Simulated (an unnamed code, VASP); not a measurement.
**HgTe: VASP beside the unnamed code**

File INCAR:

```
SYSTEM = HgTe
ALGO = Normal
EDIFF = 1E-6
EDIFFG = -0.05
ENCUT = 600
GGA = PS
IBRION = 2
ISIF = 3
ISMEAR = 0
LASPH = .True.
LCHARG = .False.
LREAL = .False.
LWAVE = .False.
NELM = 100
NSW = 80
PREC = Accurate
SIGMA = 0.1
```

File KPOINTS:

```
k-points
0
Gamma
  6 6 6
  0 0 0
```

File POSCAR:

```
HgTe
1.0
    0.0000000000      3.0057586519      3.0057586519
    3.0057586519      0.0000000000      3.0057586519
    3.0057586519      3.0057586519      0.0000000000
Hg Te
1 1
Direct
    0.0000000000      0.0000000000      0.0000000000
    0.2500000000      0.2500000000      0.2500000000
```

Input for the unnamed code:

```yaml
crystal:
  lattice:
    - [0.0, 3.0057586519, 3.0057586519]
    - [3.0057586519, 0.0, 3.0057586519]
    - [3.0057586519, 3.0057586519, 0.0]
  atoms:
    - { symbol: Hg, position: [0.0, 0.0, 0.0] }
    - { symbol: Te, position: [0.25, 0.25, 0.25] }
basis:
  ecutwfc: 420
kpoints:
  mp_grid: { grid: [6, 6, 6] }
hamiltonian:
  xc: pbesol
scf:
  occupations: { method: gaussian, width: 0.1 }
output:
  forces: true
  stress: true
  eigenvalues: true
relax:
  adjacent_minimum: "off"
  f_tol: 0.05
  max_steps: 60
  cell: { stress_tol: 0.5 }
```

Alike in both runs: task relaxation of cell and atoms; functional PBEsol; k mesh 6 × 6 × 6; occupations gaussian, width 0.1 eV; no spin polarisation.

|  | VASP | unnamed code |
| --- | --- | --- |
| version | VASP 6.6.1 | unnamed code |
| potentials or method | VASP PAW PBE potentials, release 64 (Hg, Te), cutoff 600 eV | scalar-relativistic, plane waves, PAW |
| valence electrons in the cell | 18 | 36 |

```tsv
	VASP	unnamed code	unnamed code less VASP
gap on the k mesh at the Fermi level, each at its own relaxed structure (eV)	none	none	-
relaxed volume (Å³/atom)	34.66	34.36	-0.298
relaxed cell length with the largest relative difference (Å)	4.611	4.597	-0.0133
```

VASP's potentials were made for PBE, not for PBEsol. A gap of «none» marks a metal or a gap that the smearing closes. VASP's potentials hold 18 valence electrons a cell and the unnamed code's 36, so a difference there can come from the potentials and not from the codes.

Neither program's run includes spin-orbit coupling. Noted on VASP's run: the volume moved by over 15 %.
